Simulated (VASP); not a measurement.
# AcSb (P-6m2) in VASP: further runs

Aim: see how the results for AcSb move with the level of theory and the settings. Levels: r2SCAN, PBE. Tasks: single point.

All numbers are computed with VASP 6.6.1; they aren't measurements. Logs are shortened: lines on timing, memory, paths and dates and some standing lists are left out, and cuts for length are marked.

## 1. The cell of the first run

The structure is hexagonal, space group P-6m2 (No. 187). The conventional cell has a = 4.643 Å, b = 4.643 Å, c = 4.265 Å, α = 90.00°, β = 90.00°, γ = 120.00°. Within 4.7 Å of Ac (site symmetry -6m2) lie 6 Sb at 3.43 Å and 8 Ac at 4.27 to 4.64 Å. Sb (site symmetry -6m2) has 6 Ac at 3.43 Å and 8 Sb at 4.27 to 4.64 Å within 4.7 Å.

## 2. Single point, r2SCAN

File POSCAR:

```
AcSb
1.0
    4.6427335209     -0.0000000001      0.0000000000
   -2.3213667603      4.0207251721      0.0000000000
    0.0000000000      0.0000000000      4.2650365203
Ac Sb
1 1
Direct
    0.0000000000      0.0000000000      0.0000000000
    0.6666666667      0.3333333333      0.5000000000
```

File INCAR.step1:

```
SYSTEM = AcSb
ALGO = Normal
EDIFF = 1E-4
ENCUT = 520
GGA = PE
ISMEAR = 0
LASPH = .TRUE.
LCHARG = .FALSE.
LREAL = .FALSE.
LWAVE = .TRUE.
NBANDS = 15
NELM = 100
PREC = Accurate
SIGMA = 0.05
```

File INCAR.step2:

```
SYSTEM = AcSb
ALGO = Normal
EDIFF = 1E-7
ENCUT = 520
ISIF = 2
ISMEAR = 0
ISTART = 1
LASPH = .TRUE.
LCHARG = .FALSE.
LMIXTAU = .TRUE.
LREAL = .FALSE.
LWAVE = .FALSE.
METAGGA = R2SCAN
NBANDS = 15
NELM = 100
PREC = Accurate
SIGMA = 0.05
```

File KPOINTS:

```
k-points
0
G
  8 8 8
  0 0 0
```

Potentials or basis: VASP PAW PBE potentials, release 64 (Ac, Sb).

Started as:

```sh
$ cat potpaw_PBE.64/Ac/POTCAR potpaw_PBE.64/Sb/POTCAR > POTCAR
$ cp INCAR.step1 INCAR
$ mpirun -np 1 vasp_std > vasp.out
$ cp INCAR.step2 INCAR
$ mpirun -np 1 vasp_std > vasp.out
```

OUTCAR:

```text
SYSTEM = AcSb
   EDIFF = 1E-7
   ENCUT = 520
   ISIF = 2
   ISMEAR = 0
   ISTART = 1
   LASPH = .TRUE.
   LREAL = .FALSE.
   METAGGA = R2SCAN
   NELM = 100
   PREC = Accurate

 ion  position               nearest neighbor table
   1  0.000  0.000  0.000-   2 3.43   2 3.43   2 3.43   2 3.43   2 3.43   2 3.43
   2  0.667  0.333  0.500-   1 3.43   1 3.43   1 3.43   1 3.43   1 3.43   1 3.43

  LATTYP: Found a hexagonal cell.
 ALAT       =     4.6427335209
 C/A-ratio  =     0.9186477107

  Lattice vectors:

 A1 = (   4.6427335209,  -0.0000000001,   0.0000000000)
 A2 = (  -2.3213667603,   4.0207251721,   0.0000000000)
 A3 = (   0.0000000000,   0.0000000000,   4.2650365203)

Analysis of symmetry for initial positions (statically):
=====================================================================
 Subroutine PRICEL returns:
 Original cell was already a primitive cell.

 Routine SETGRP: Setting up the symmetry group for a
 hexagonal supercell.

 Subroutine GETGRP returns: Found 12 space group operations
 (whereof 12 operations were pure point group operations)
 out of a pool of 24 trial point group operations.

The static configuration has the point symmetry D_3h.

Analysis of symmetry for dynamics (positions and initial velocities):
=====================================================================
 Subroutine PRICEL returns:
 Original cell was already a primitive cell.

 Routine SETGRP: Setting up the symmetry group for a
 hexagonal supercell.

 Subroutine GETGRP returns: Found 12 space group operations
 (whereof 12 operations were pure point group operations)
 out of a pool of 24 trial point group operations.

The dynamic configuration has the point symmetry D_3h.

 Subroutine INISYM returns: Found 12 space group operations
 (whereof 12 operations are pure point group operations),
 and found     1 'primitive' translations

----------------------------------------------------------------------------------------

                                     Primitive cell

  volume of cell :      79.6161

  direct lattice vectors                    reciprocal lattice vectors
     4.642733521 -0.000000000  0.000000000     0.215390350  0.124355677  0.000000000
    -2.321366760  4.020725172  0.000000000     0.000000000  0.248711354  0.000000000
     0.000000000  0.000000000  4.265036520     0.000000000  0.000000000  0.234464581

  length of vectors
[... 87 lines left out ...]
   NFREE  =      0    steps in history (QN), initial steepest desc. (CG)
   ISIF   =      2    stress and relaxation
   ISYM   =      2    0-nonsym 1-usesym 2-fastsym
   POTIM  = 0.5000    time-step for ionic-motion
   TEBEG  =    0.0;   TEEND  =   0.0 temperature during run
   PSTRESS=    0.0 pullay stress
   NELECT =      16.0000    total number of electrons
   NUPDOWN=      -1.0000    fix difference up-down
   EMIN   =  10.00;   EMAX   =-10.00  energy-range for DOS
[... 5 lines left out ...]
     AMIX     =   0.40;   BMIX     =  1.00
     AMIX_MAG =   1.60;   BMIX_MAG =  1.00
  volume/ion in A,a.u.               =      39.81       268.64
  Fermi-wavevector in a.u.,A,eV,Ry     =   0.958917  1.812091 12.510864  0.919523
  Thomas-Fermi vector in A             =   2.088067
   LORBIT       =      0    0 simple, 1 ext, 2 COOP (PROOUT), +10 PAW based schemes
   METAGGA = R2SCAN    functional components
   LHFCALC =     F    Hartree Fock is set to
   AEXX    =    0.0000 exact exchange contribution
   IVDW    =     0    specifies the selected vdW correction
   LEPSILON=     F    determine dielectric tensor
   LRPA    =     F    only Hartree local field effects (RPA)
 non-spin polarized calculation
 Gauss-broadening in eV      SIGMA  =   0.05
  energy-cutoff  :      520.00
  volume of cell :       79.62
 maximum number of plane-waves:      2164
 NGX is ok and might be reduce to    36
   NGX = 17   NGY = 17   NGZ = 15

 number of electron      16.0000000 magnetization

 Free energy of the ion-electron system (eV)
  ---------------------------------------------------
  ext. energy  EPLUGINS =         0.00000000
  ---------------------------------------------------
  free energy    TOTEN  =       -96.85646955 eV

  energy without entropy =      -96.85623081  energy(sigma->0) =      -96.85635018

 E-fermi :   5.7391     XC(G=0):  -9.4835

 val. band max:        5.6879396013   @ k =   0.1250  -0.0000   0.0000
 cond. band min:       5.7910600852   @ k =   0.1250  -0.0000   0.0000
 fundamental gap:      0.1031204839
 Fermi energy:         5.7390750528

 k-point     1 :       0.0000    0.0000    0.0000
  band No.  band energies     occupation
      1     -30.9719      2.00000
      2     -10.2195      2.00000
      3     -10.2195      2.00000
      4     -10.0797      2.00000
      5      -3.7882      2.00000
      6       4.5557      2.00000
      7       4.5557      2.00000
      8       5.6442      1.99270
      9       5.9000      0.00001
     10       7.5089      0.00000
     11       9.3288      0.00000
     12       9.3288      0.00000
     13       9.5519      0.00000
     14       9.5519      0.00000
[... 401 lines left out ...]
      2     -10.4770      2.00000
      3     -10.2636      2.00000
      4     -10.2524      2.00000
      5      -2.8129      2.00000
      6       2.8640      2.00000
      7       4.1563      2.00000
      8       4.5373      2.00000
      9       6.6994      0.00000
     10       8.3219      0.00000
     11       8.7876      0.00000
     12       9.8339      0.00000
     13      10.7087      0.00000
     14      10.7261      0.00000
     15      10.9816      0.00000

 [... further k-points ...]

------------------------ aborting loop because EDIFF is reached ----------------------------------------

  FORCE on cell =-STRESS in cart. coord.  units (eV):
  Direction    XX          YY          ZZ          XY          YZ          ZX
  --------------------------------------------------------------------------------------
  -------------------------------------------------------------------------------------
  Total        0.0015662      0.0015662      0.0624868      0.0000000      0.0000000      0.0000000
  in kB        0.0315183      0.0315183      1.2574707      0.0000000      0.0000000      0.0000000
  external PRESSURE =       0.4401691 kB  Pullay stress =       0.0000000 kB

 VOLUME and BASIS-vectors are now :
 -----------------------------------------------------------------------------
  energy-cutoff  :      520.00
  volume of cell :       79.62
      direct lattice vectors                 reciprocal lattice vectors
     4.642733521 -0.000000000  0.000000000     0.215390350  0.124355677  0.000000000
    -2.321366760  4.020725172  0.000000000     0.000000000  0.248711354  0.000000000
     0.000000000  0.000000000  4.265036520     0.000000000  0.000000000  0.234464581

 POSITION                                       TOTAL-FORCE (eV/Angst)
 -----------------------------------------------------------------------------------
      0.00000      0.00000      0.00000        -0.000000     -0.000000      0.000000
      2.32137      1.34024      2.13252         0.000000      0.000000      0.000000
 -----------------------------------------------------------------------------------
    total drift:                               -0.000000      0.000000     -0.000000

  FREE ENERGIE OF THE ION-ELECTRON SYSTEM (eV)
  ---------------------------------------------------
  free  energy   TOTEN  =       -96.8564695479 eV

  energy  without entropy=      -96.8562308140  energy(sigma->0) =      -96.85635018
```

It took 89 s on 1 thread of Intel Xeon 6975P-C (Granite Rapids), shared host; peak memory 0.26 GiB.

What came out:

```
Free energy            : -96.8565 eV
Pressure               : 0.0 GPa
Band gap on the k mesh : 0.10 eV
```

Caveat: the PAW data sets were made with another functional, which shifts forces and pressure a little; spin-orbit coupling is left out, which moves the levels of the heavy elements. A k mesh can miss the band edges.

(Continued in part 2 of 2.)
